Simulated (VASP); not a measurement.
# HfN (Fm-3m) in VASP: single point with PBEsol

Aim: the single point of HfN with PBEsol.

All numbers are computed with VASP 6.6.1; they aren't measurements. Logs are shortened: lines on timing, memory, paths and dates and some standing lists are left out, and cuts for length are marked.

### Step 1. The cell of the first run

The structure is cubic, space group Fm-3m (No. 225). The conventional cell has a = 4.502 Å, b = 4.502 Å, c = 4.502 Å, α = 90.00°, β = 90.00°, γ = 90.00°. Hf (site symmetry m-3m) has 6 N at 2.25 Å within 3.0 Å. Within 3.0 Å of N (site symmetry m-3m) lie 6 Hf at 2.25 Å.

### Step 2. Single point, PBEsol

INCAR reads:

```
SYSTEM = HfN
PREC = Accurate
ENCUT = 600
EDIFF = 1E-6
ISMEAR = 0
SIGMA = 0.1
LREAL = .False.
LASPH = .True.
NELM = 120
ALGO = Normal
ISIF = 2
LWAVE = .False.
LCHARG = .True.
GGA = PS
LELF = .True.
LVHAR = .True.
NBANDS = 14
GGA_COMPAT = .False.
```

KPOINTS reads:

```
regular mesh
0
Gamma
  16 16 16
  0 0 0
```

POSCAR reads:

```
HfN
1.0
    0.0000000000      2.2508551695      2.2508551695
    2.2508551695      0.0000000000      2.2508551695
    2.2508551695      2.2508551695      0.0000000000
Hf N
1 1
Direct
    0.0000000000      0.0000000000      0.0000000000
    0.5000000000      0.5000000000      0.5000000000
```

Potentials or basis: VASP PAW PBE potentials, release 64 (Hf_pv, N).

On the command line:

```bash
> cat potpaw_PBE.64/Hf_pv/POTCAR potpaw_PBE.64/N/POTCAR > POTCAR
> mpirun -np 1 vasp_std > vasp.out
```

OUTCAR:

```text
SYSTEM = HfN
   PREC = Accurate
   ENCUT = 600
   EDIFF = 1E-6
   ISMEAR = 0
   LREAL = .False.
   LASPH = .True.
   NELM = 120
   ISIF = 2
   GGA = PS

 ion  position               nearest neighbor table
   1  0.000  0.000  0.000-   2 2.25   2 2.25   2 2.25   2 2.25   2 2.25   2 2.25
   2  0.500  0.500  0.500-   1 2.25   1 2.25   1 2.25   1 2.25   1 2.25   1 2.25

  LATTYP: Found a face centered cubic cell.
 ALAT       =     4.5017103390

  Lattice vectors:

 A1 = (   0.0000000000,   2.2508551695,   2.2508551695)
 A2 = (   2.2508551695,   0.0000000000,   2.2508551695)
 A3 = (   2.2508551695,   2.2508551695,   0.0000000000)

Analysis of symmetry for initial positions (statically):
=====================================================================
 Subroutine PRICEL returns:
 Original cell was already a primitive cell.

 Routine SETGRP: Setting up the symmetry group for a
 face centered cubic supercell.

 Subroutine GETGRP returns: Found 48 space group operations
 (whereof 48 operations were pure point group operations)
 out of a pool of 48 trial point group operations.

The static configuration has the point symmetry O_h .

Analysis of symmetry for dynamics (positions and initial velocities):
=====================================================================
 Subroutine PRICEL returns:
 Original cell was already a primitive cell.

 Routine SETGRP: Setting up the symmetry group for a
 face centered cubic supercell.

 Subroutine GETGRP returns: Found 48 space group operations
 (whereof 48 operations were pure point group operations)
 out of a pool of 48 trial point group operations.

The dynamic configuration has the point symmetry O_h .

 Subroutine INISYM returns: Found 48 space group operations
 (whereof 48 operations are pure point group operations),
 and found     1 'primitive' translations

----------------------------------------------------------------------------------------

                                     Primitive cell

  volume of cell :      22.8072

  direct lattice vectors                    reciprocal lattice vectors
     0.000000000  2.250855169  2.250855169    -0.222137793  0.222137793  0.222137793
     2.250855169  0.000000000  2.250855169     0.222137793 -0.222137793  0.222137793
     2.250855169  2.250855169  0.000000000     0.222137793  0.222137793 -0.222137793

  length of vectors
     3.183189908  3.183189908  3.183189908     0.384753944  0.384753944  0.384753944

  position of ions in fractional coordinates (direct lattice)
     0.000000000  0.000000000  0.000000000
     0.500000000  0.500000000  0.500000000

  ion indices of the primitive-cell ions
   primitive index   ion index
                 1           1
                 2           2

[... 88 lines left out ...]
   IALGO  =     38    algorithm
   IMIX   =      4    mixing-type and parameters
     AMIX     =   0.40;   BMIX     =  1.00
     AMIX_MAG =   1.60;   BMIX_MAG =  1.00
  volume/ion in A,a.u.               =      11.40        76.96
  Fermi-wavevector in a.u.,A,eV,Ry     =   1.423687  2.690377 27.577421  2.026883
  Thomas-Fermi vector in A             =   2.544258
   LORBIT       =      0    0 simple, 1 ext, 2 COOP (PROOUT), +10 PAW based schemes
   GGA     = PS    functional components
   LHFCALC =     F    Hartree Fock is set to
   AEXX    =    0.0000 exact exchange contribution
   IVDW    =     0    specifies the selected vdW correction
   LEPSILON=     F    determine dielectric tensor
   LRPA    =     F    only Hartree local field effects (RPA)
 non-spin polarized calculation
 Gauss-broadening in eV      SIGMA  =   0.10
  energy-cutoff  :      600.00
  volume of cell :       22.81
 maximum number of plane-waves:       778
 NGX is ok and might be reduce to    28
   NGX = 13   NGY = 13   NGZ = 13

 number of electron      15.0000002 magnetization

 Free energy of the ion-electron system (eV)
  ---------------------------------------------------
  ext. energy  EPLUGINS =         0.00000000
  ---------------------------------------------------
  free energy    TOTEN  =       -22.99686831 eV

  energy without entropy =      -22.99391554  energy(sigma->0) =      -22.99539193

 E-fermi :   8.2870     XC(G=0): -12.9507

 val. band max:        8.2745090576   @ k =  -0.4375   0.3125   0.1250
 cond. band min:       8.2877818216   @ k =  -0.1250   0.0625   0.0000
 fundamental gap:      0.0132727640
 Fermi energy:         8.2870048640

 k-point     1 :       0.0000    0.0000    0.0000
  band No.  band energies     occupation
      1     -22.7230      2.00000
      2     -22.7230      2.00000
      3     -22.7230      2.00000
      4      -9.2077      2.00000
      5       5.2995      2.00000
      6       5.2995      2.00000
      7       5.2995      2.00000
      8       7.9175      2.00000
      9       7.9175      2.00000
     10       7.9175      2.00000
     11      10.2116      0.00000
     12      10.2648      0.00000
     13      10.2648      0.00000
     14      17.8597      0.00000
[... 377 lines left out ...]
      1     -22.8248      2.00000
      2     -22.7484      2.00000
      3     -22.7249      2.00000
      4      -8.9628      2.00000
      5       4.2626      2.00000
      6       4.6146      2.00000
      7       4.9353      2.00000
      8       8.0934      1.99383
      9       8.0945      1.99351
     10       8.5473      0.00023
     11      10.4013      0.00000
     12      11.2226      0.00000
     13      11.3287      0.00000
     14      18.6700      0.00000

 [... further k-points ...]

------------------------ aborting loop because EDIFF is reached ----------------------------------------

  FORCE on cell =-STRESS in cart. coord.  units (eV):
  Direction    XX          YY          ZZ          XY          YZ          ZX
  --------------------------------------------------------------------------------------
  -------------------------------------------------------------------------------------
  Total       -0.3307861     -0.3307861     -0.3307861      0.0000000      0.0000000      0.0000000
  in kB      -23.2372749    -23.2372749    -23.2372749      0.0000000      0.0000000      0.0000000
  external PRESSURE =     -23.2372749 kB  Pullay stress =       0.0000000 kB

 VOLUME and BASIS-vectors are now :
 -----------------------------------------------------------------------------
  energy-cutoff  :      600.00
  volume of cell :       22.81
      direct lattice vectors                 reciprocal lattice vectors
     0.000000000  2.250855169  2.250855169    -0.222137793  0.222137793  0.222137793
     2.250855169  0.000000000  2.250855169     0.222137793 -0.222137793  0.222137793
     2.250855169  2.250855169  0.000000000     0.222137793  0.222137793 -0.222137793

 POSITION                                       TOTAL-FORCE (eV/Angst)
 -----------------------------------------------------------------------------------
      0.00000      0.00000      0.00000        -0.000000      0.000000      0.000000
      2.25086      2.25086      2.25086         0.000000     -0.000000     -0.000000
 -----------------------------------------------------------------------------------
    total drift:                                0.000000      0.000000      0.000000

  FREE ENERGIE OF THE ION-ELECTRON SYSTEM (eV)
  ---------------------------------------------------
  free  energy   TOTEN  =       -22.9968683111 eV

  energy  without entropy=      -22.9939155401  energy(sigma->0) =      -22.99539193
```

stdout:

```text
POSCAR found type information on POSCAR HfN
 POSCAR found :  2 types and       2 ions
 scaLAPACK will be used
 -----------------------------------------------------------------------------
|                                                                             |
|                                                                             |
|     You enforced a specific xc type in the INCAR file but a different       |
|     I HOPE YOU KNOW WHAT YOU ARE DOING!                                     |
|                                                                             |
 -----------------------------------------------------------------------------

 LDA part: xc-table for (Slater+PW92), standard interpolation
 POSCAR, INCAR and KPOINTS ok, starting setup
 FFT: planning ... GRIDC
 FFT: planning ... GRID_SOFT
 FFT: planning ... GRID
 WAVECAR not read
 entering main loop
```

Run time: 63 s. Hardware: 1 thread of Intel Xeon 8481C, shared host; peak memory 0.2 GiB.

What came out:

| Property | Result |
| --- | --- |
| Free energy | -22.9969 eV |
| Pressure | -2.3 GPa |
| Band gap on the k mesh | zero (an odd number of electrons rules out a gap without spin polarisation) |

Caveat: the PAW data sets were made with another functional, which shifts forces and pressure a little; spin-orbit coupling is left out, which moves the levels of the heavy elements; an odd number of electrons without spin polarisation forces a metal; a magnetic or distorted state may lie lower.
